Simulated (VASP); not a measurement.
InAs, 2 atoms in the cell. The structure is cubic, space group F-43m (No. 216). Conventional cell: a = 5.783 Å, b = 5.783 Å, c = 5.783 Å, α = 90.00°, β = 90.00°, γ = 90.00°. Within 3.3 Å of In (site symmetry -43m) lie 4 As at 2.50 Å. Within 3.3 Å of As (site symmetry -43m) lie 4 In at 2.50 Å. 

| Item | Value |
| --- | --- |
| Program | VASP 6.6.1 |
| Task | single point |
| Functional | PBEsol |
| Potentials or basis | VASP PAW PBE potentials, release 64 (In_d, As) |
| Cutoff | 500 eV |
| k mesh | 12 × 12 × 12 |
| Occupations | gaussian, width 0.02 eV |
| Spin | non-collinear spin, zero start, spin-orbit coupling |
| Starting moments | [[0.0, 0.0, 0.0], [0.0, 0.0, 0.0]] μB |
| Dipole correction | no |
| Further INCAR settings | ALGO = Normal; EDIFF = 1e-06; NBANDS = 30 |

Potentials or basis: VASP PAW PBE potentials, release 64 (In_d, As).

The run is started by

```console
$ cat potpaw_PBE.64/In_d/POTCAR potpaw_PBE.64/As/POTCAR > POTCAR
$ mpirun -np 1 vasp_ncl > vasp.out
```

Hardware: 1 thread of Oxide Virtual Turin-like Processor, on a shared host.

**Question.** Estimate the wall time of this run.

**Answer.** Run time: 4.4 min on 1 thread of Oxide Virtual Turin-like Processor (shared host), peak memory 0.39 GiB. Counts: scf iterations 13, k points 116.
